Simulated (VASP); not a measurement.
Wanted: the native input for a VASP 6.6.1 run.

| Property | Result |
| --- | --- |
| Task | single point |
| Functional | r2SCAN |
| Potentials or basis | VASP PAW PBE potentials, release 64 (Na_pv, Cl) |
| Cutoff | 520 eV |
| k mesh | 8 × 8 × 8 |
| Occupations | gaussian, width 0.01 eV |
| Spin | no spin polarisation |
| Dipole correction | no |
| Further INCAR settings | ALGO = Normal; EDIFF = 1e-06; NBANDS = 14 |

Crystal: NaCl.

```xyz
2
Lattice="0.0000 2.8588 2.7831 2.8588 0.0000 2.7831 2.8588 2.8588 0.0000" Properties=species:S:1:pos:R:3 pbc="T T T"
Na    0.0000    0.0000    0.0000
Cl    2.8588    2.8588    2.7831
```

This cell differs from its parent crystal: epitaxial xy strain +2.0%.

One way to write it, as run:

POSCAR

```
NaCl
1.0
    0.0000000000      2.8587528019      2.7831063769
    2.8587528019      0.0000000000      2.7831063769
    2.8587528019      2.8587528019      0.0000000000
Na Cl
1 1
Direct
    0.0000000000      0.0000000000      0.0000000000
    0.5000000000      0.5000000000      0.5000000000
```

INCAR.step1

```
PREC     = Accurate       # precision mode
ENCUT    = 520            # plane-wave cutoff, eV
ISMEAR   = 0              # smearing method
SIGMA    = 0.01           # smearing width, eV
LREAL    = F              # projectors in reciprocal space
LASPH    = T              # aspherical terms in the spheres
NELM     = 60             # most SCF steps
NBANDS   = 14             # bands
GGA      = PE             # functional
ALGO     = Normal         # electronic algorithm
EDIFF    = 1E-4           # SCF threshold, eV
LWAVE    = T              # write WAVECAR
LCHARG   = F              # write CHGCAR
```

INCAR.step2

```
PREC     = Accurate       # precision mode
ENCUT    = 520            # plane-wave cutoff, eV
EDIFF    = 1E-6           # SCF threshold, eV
ISMEAR   = 0              # smearing method
SIGMA    = 0.01           # smearing width, eV
LREAL    = F              # projectors in reciprocal space
LASPH    = T              # aspherical terms in the spheres
NELM     = 60             # most SCF steps
ALGO     = Normal         # electronic algorithm
ISIF     = 2              # what is computed and relaxed
LWAVE    = F              # write WAVECAR
LCHARG   = F              # write CHGCAR
METAGGA  = R2SCAN         # meta-GGA
LMIXTAU  = T            
NBANDS   = 14             # bands
ISTART   = 1
```

KPOINTS

```
Automatic mesh
0
Gamma
  8 8 8
```

Potentials or basis: VASP PAW PBE potentials, release 64 (Na_pv, Cl).

The run is started by

```bash
$ cat potpaw_PBE.64/Na_pv/POTCAR potpaw_PBE.64/Cl/POTCAR > POTCAR
$ cp INCAR.step1 INCAR
$ mpirun -np 1 vasp_std > vasp.out
$ cp INCAR.step2 INCAR
$ mpirun -np 1 vasp_std > vasp.out
```

It gave:

```yaml
Pressure: -1.0 GPa
Band_gap_on_the_k_mesh: 5.86 eV
```

Caveat: the cell differs from its parent crystal (epitaxial xy strain +2.0%); the PAW data sets were made with another functional, which shifts forces and pressure a little.

It took 80 s on 1 thread of AMD EPYC 9R45 96-Core Processor (Zen 5), on a shared host, peak memory 0.15 GiB.
